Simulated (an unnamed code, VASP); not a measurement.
## Two plane-wave programs on KBr

File POSCAR:

```
KBr
1.0
    0.0000000000      3.2925000000      3.2925000000
    3.2925000000      0.0000000000      3.2925000000
    3.2925000000      3.2925000000      0.0000000000
K Br
1 1
Direct
    0.0227790433      0.0227790433     -0.0227790433
    0.5000000000      0.5000000000      0.5000000000
```

File INCAR.step1:

```
PREC = Accurate
ENCUT = 520
ISMEAR = 0
SIGMA = 0.05
LREAL = False
LASPH = True
NELM = 80
NBANDS = 15
GGA = PE
ALGO = Normal
EDIFF = 1E-4
LWAVE = True
LCHARG = False
```

File INCAR.step2:

```
PREC = Accurate
ENCUT = 520
EDIFF = 1E-6
ISMEAR = 0
SIGMA = 0.05
LREAL = False
LASPH = True
NELM = 80
ALGO = Normal
ISIF = 2
LWAVE = False
LCHARG = True
METAGGA = R2SCAN
LMIXTAU = True
LELF = True
LVHAR = True
NBANDS = 15
ISTART = 1
```

File KPOINTS:

```
Automatic mesh
0
Gamma
  6 6 6
```

Input for the unnamed code:

```yaml
crystal:
  lattice:
    - [0.0, 3.2925, 3.2925]
    - [3.2925, 0.0, 3.2925]
    - [3.2925, 3.2925, 0.0]
  atoms:
    - { symbol: K, position: [0.0227790433, 0.0227790433, -0.0227790433] }
    - { symbol: Br, position: [0.5, 0.5, 0.5] }
basis:
  ecutwfc: 500
kpoints:
  mp_grid: { grid: [6, 6, 6] }
hamiltonian:
  xc: r2scan
scf:
  occupations: { method: gaussian, width: 0.05 }
output:
  forces: true
  stress: true
  eigenvalues: true
```

Change from the starting cell: all K atoms moved -0.150 Å, as atom 1 towards its neighbour atom 2 (Br) at 3.292 Å.

Alike in both runs: task single point; functional r2SCAN; k mesh 6 × 6 × 6; occupations gaussian, width 0.05 eV; no spin polarisation.

```csv
,VASP,unnamed code
version,VASP 6.6.1,unnamed code
potentials or method,"VASP PAW PBE potentials, release 64 (K_sv, Br)","scalar-relativistic, plane waves, PAW"
plane-wave cutoff (eV),520,500
valence electrons in the cell,16,16
```

The unnamed code gave:

```
gap on the k mesh at the Fermi level (eV)                     : 5.10
least direct gap on the mesh (eV)                             : 5.10
pressure (GPa)                                                : 0.3
traceless stress, the component that is largest in VASP (GPa) : 0.34
rms of the force components (eV/Å)                            : 0.126
```

Problem. Estimate VASP's values.

Solution. gap on the k mesh at the Fermi level (eV): 5.10; least direct gap on the mesh (eV): 5.10; pressure (GPa): 0.3; traceless stress, the component that is largest in VASP (GPa): 0.35; rms of the force components (eV/Å): 0.128.

VASP's potentials were made for PBE, not for r2SCAN. Atom by atom the forces differ by 0.002 eV/Å (rms over components).

How long it took:

- unnamed code: 7.1 s of wall time on 1 thread of an Arm Neoverse V1, started by `dft run input.yaml --threads 1 --pin off --max-ram 2560MiB --backend cpu --events-out ev --progress --plain --runs-dir out`.

Each run was timed once on a shared host, so it is rough. A run may also have computed things that aren't shown. The unnamed code was a development build. These times show the scale of the cost.
